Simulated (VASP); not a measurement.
A run of VASP 6.6.1:

INCAR

```
SYSTEM = W
  PREC = Accurate
  ENCUT = 520
  EDIFF = 1E-6
  ISMEAR = 0
  SIGMA = 0.15
  LREAL = .False.
  LASPH = .True.
  NELM = 60
  ALGO = Fast
  ISIF = 2
  LWAVE = .False.
  LCHARG = .False.
  GGA = PS
  NBANDS = 13
```

Contents of KPOINTS:

```
Automatic mesh
0
Gamma
  26 26 26
  0 0 0
```

Contents of POSCAR:

```
W
1.0
   -1.6244955426      1.6244955426      1.5771801384
    1.6244955426     -1.6244955426      1.5771801384
    1.6244955426      1.6244955426     -1.5771801384
W
1
Direct
    0.0000000000      0.0000000000      0.0000000000
```

Potentials or basis: VASP PAW PBE potentials, release 64 (W_sv).

The run is started by

```console
$ cat potpaw_PBE.64/W_sv/POTCAR > POTCAR
$ mpirun -np 1 vasp_std > vasp.out
```

Hardware: 1 thread of Oxide Virtual Turin-like Processor, with other jobs on the host.

Estimate the wall time of this run.

It took 8.1 min on 1 thread of Oxide Virtual Turin-like Processor, on a shared host, peak memory 0.33 GiB. Counts: scf iterations 13, k points 1330.
